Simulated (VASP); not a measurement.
# TeMoO in VASP: further runs, part 2 of 2

VASP 6.6.1.

## (5) Single point, PBEsol

Input file INCAR:

```
SYSTEM = TeMoO
  ALGO = Normal
  DIPOL = 0.5 0.5 0.300
  EDIFF = 1E-6
  ENCUT = 520
  GGA = PS
  GGA_COMPAT = .FALSE.
  IDIPOL = 3
  ISIF = 2
  ISMEAR = -1
  ISYM = 0
  LASPH = .TRUE.
  LCHARG = .TRUE.
  LDIPOL = .TRUE.
  LELF = .TRUE.
  LREAL = .FALSE.
  LVACPOTAV = .TRUE.
  LVHAR = .TRUE.
  LWAVE = .FALSE.
  NBANDS = 20
  NELM = 120
  NELMDL = -8
  PREC = Accurate
  SIGMA = 0.02
```

Input file KPOINTS:

```
k-points
0
G
  6 6 1
  0 0 0
```

Input file POSCAR:

```
TeMoO
1.0
    3.2287902937      0.0000000000      0.0000000000
   -1.6143951469      2.7962144178      0.0000000000
    0.0000000000      0.0000000000     29.9731591336
Mo O Te
1 1 1
Direct
    0.0000000000      0.0000000000      0.3125316802
    0.3333333333      0.6666666667      0.3426671695
    0.6666666667      0.3333333333      0.2456070974
```

Potentials or basis: VASP PAW PBE potentials, release 64 (Mo_sv, O, Te).

Command:

```sh
cat potpaw_PBE.64/Mo_sv/POTCAR potpaw_PBE.64/O/POTCAR potpaw_PBE.64/Te/POTCAR > POTCAR
mpirun -np 1 vasp_std > vasp.out
```

OUTCAR:

```text
SYSTEM = TeMoO
   EDIFF = 1E-6
   ENCUT = 520
   GGA = PS
   ISIF = 2
   ISMEAR = -1
   ISYM = 0
   LASPH = .TRUE.
   LREAL = .FALSE.
   NELM = 120
   NELMDL = -8
   PREC = Accurate

 ion  position               nearest neighbor table
   1  0.000  0.000  0.313-   2 2.07   2 2.07   2 2.07   3 2.74   3 2.74   3 2.74
   2  0.333  0.667  0.343-   1 2.07   1 2.07   1 2.07
   3  0.667  0.333  0.246-   1 2.74   1 2.74   1 2.74

IMPORTANT INFORMATION: All symmetrisations will be switched off!
NOSYMM: (Re-)initialisation of all symmetry stuff for point group C_1.

----------------------------------------------------------------------------------------

                                     Primitive cell

  volume of cell :     270.6094

  direct lattice vectors                    reciprocal lattice vectors
     3.228790294  0.000000000  0.000000000     0.309713518  0.178813183  0.000000000
    -1.614395147  2.796214418  0.000000000     0.000000000  0.357626366  0.000000000
     0.000000000  0.000000000 29.973159134     0.000000000  0.000000000  0.033363183

  length of vectors
     3.228790294  3.228790294 29.973159134     0.357626366  0.357626366  0.033363183

  position of ions in fractional coordinates (direct lattice)
     0.000000000  0.000000000  0.312531680
     0.333333333  0.666666667  0.342667169
     0.666666667  0.333333333  0.245607097

  ion indices of the primitive-cell ions
   primitive index   ion index
                 1           1
                 2           2
                 3           3

----------------------------------------------------------------------------------------

 KPOINTS: k-points

Automatic generation of k-mesh.
 Grid dimensions read from file:
 generate k-points for:    6    6    1

 Generating k-lattice:

  Cartesian coordinates                     Fractional coordinates (reciprocal lattice)
     0.051618920  0.029802197  0.000000000     0.166666667  0.000000000  0.000000000
[... 72 lines left out ...]
   IMIX   =      4    mixing-type and parameters
     AMIX     =   0.40;   BMIX     =  1.00
     AMIX_MAG =   1.60;   BMIX_MAG =  1.00
  volume/ion in A,a.u.               =      90.20       608.72
  Fermi-wavevector in a.u.,A,eV,Ry     =   0.749811  1.416937  7.649416  0.562216
  Thomas-Fermi vector in A             =   1.846417
   LORBIT       =      0    0 simple, 1 ext, 2 COOP (PROOUT), +10 PAW based schemes
   GGA     = PS    functional components
   LHFCALC =     F    Hartree Fock is set to
   AEXX    =    0.0000 exact exchange contribution
   IVDW    =     0    specifies the selected vdW correction
   LEPSILON=     F    determine dielectric tensor
   LRPA    =     F    only Hartree local field effects (RPA)
 non-spin polarized calculation
  energy-cutoff  :      520.00
  volume of cell :      270.61
 maximum number of plane-waves:      7386
   NGX = 13   NGY = 13   NGZ =111

 number of electron      26.0000005 magnetization

 dipolmoment           0.000000      0.000000      0.073127 electrons x Angstroem

 Free energy of the ion-electron system (eV)
  ---------------------------------------------------
  ext. energy  EPLUGINS =         0.00000000
  ---------------------------------------------------
  free energy    TOTEN  =       -22.56768505 eV

  energy without entropy =      -22.56614251  energy(sigma->0) =      -22.56691378

 E-fermi :  -1.9181     XC(G=0):  -2.4970

 val. band max:       -1.9181462675   @ k =   0.3333   0.3333   0.0000
 cond. band min:      -1.7252265902   @ k =   0.0000   0.0000   0.0000
 fundamental gap:      0.1929196773
 Fermi energy:        -1.9181458448

 k-point     1 :       0.0000    0.0000    0.0000
  band No.  band energies     occupation
      1     -63.7218      2.00000
      2     -37.8609      2.00000
      3     -37.7132      2.00000
      4     -37.7132      2.00000
      5     -21.2877      2.00000
      6     -16.1307      2.00000
[... 449 lines left out ...]
     19       4.4460      0.00000
     20       7.1102      0.00000

------------------------ aborting loop because EDIFF is reached ----------------------------------------

  FORCE on cell =-STRESS in cart. coord.  units (eV):
  Direction    XX          YY          ZZ          XY          YZ          ZX
  --------------------------------------------------------------------------------------
  -------------------------------------------------------------------------------------
  Total       -1.2987368     -1.2987417     -0.0718429     -0.0000041     -0.0000002      0.0000001
  in kB       -7.6893372     -7.6893659     -0.4253549     -0.0000242     -0.0000014      0.0000008
  external PRESSURE =      -5.2680194 kB  Pullay stress =       0.0000000 kB

 VOLUME and BASIS-vectors are now :
 -----------------------------------------------------------------------------
  energy-cutoff  :      520.00
  volume of cell :      270.61
      direct lattice vectors                 reciprocal lattice vectors
     3.228790294  0.000000000  0.000000000     0.309713518  0.178813183  0.000000000
    -1.614395147  2.796214418  0.000000000     0.000000000  0.357626366  0.000000000
     0.000000000  0.000000000 29.973159134     0.000000000  0.000000000  0.033363183

 POSITION                                       TOTAL-FORCE (eV/Angst)
 -----------------------------------------------------------------------------------
      0.00000      0.00000      9.36756        -0.000000      0.000000      0.281226
     -0.00000      1.86414     10.27082         0.000000     -0.000000     -0.208069
      1.61440      0.93207      7.36162         0.000000      0.000000     -0.073157
 -----------------------------------------------------------------------------------
    total drift:                               -0.000000     -0.000000     -0.000139

  FREE ENERGIE OF THE ION-ELECTRON SYSTEM (eV)
  ---------------------------------------------------
  free  energy   TOTEN  =       -22.5676850512 eV

  energy  without entropy=      -22.5661425059  energy(sigma->0) =      -22.56691378

 vacuum level on the upper side and lower side of the slab         3.313         1.848
```

It took 4.2 min on 1 thread of Intel Xeon (Emerald Rapids), shared host; peak memory 0.41 GiB.

Results:

```
Free energy            : -22.5677 eV
Largest force          : 0.281 eV/Å
Band gap on the k mesh : zero (bands 13 and 14 overlap by 0.19 eV)
```

Forces in eV/Å, atoms in the order of the input:
```
Mo   0.000  0.000  0.281
O    0.000  0.000 -0.208
Te   0.000  0.000 -0.073
```

Caveat: the k points lie up to 0.37 Å⁻¹ apart; the PAW data sets were made with another functional, which shifts forces and pressure a little; spin-orbit coupling is left out, which moves the levels of the heavy elements.

The gap in the log of VASP goes by the Fermi energy; the results here count the filled bands.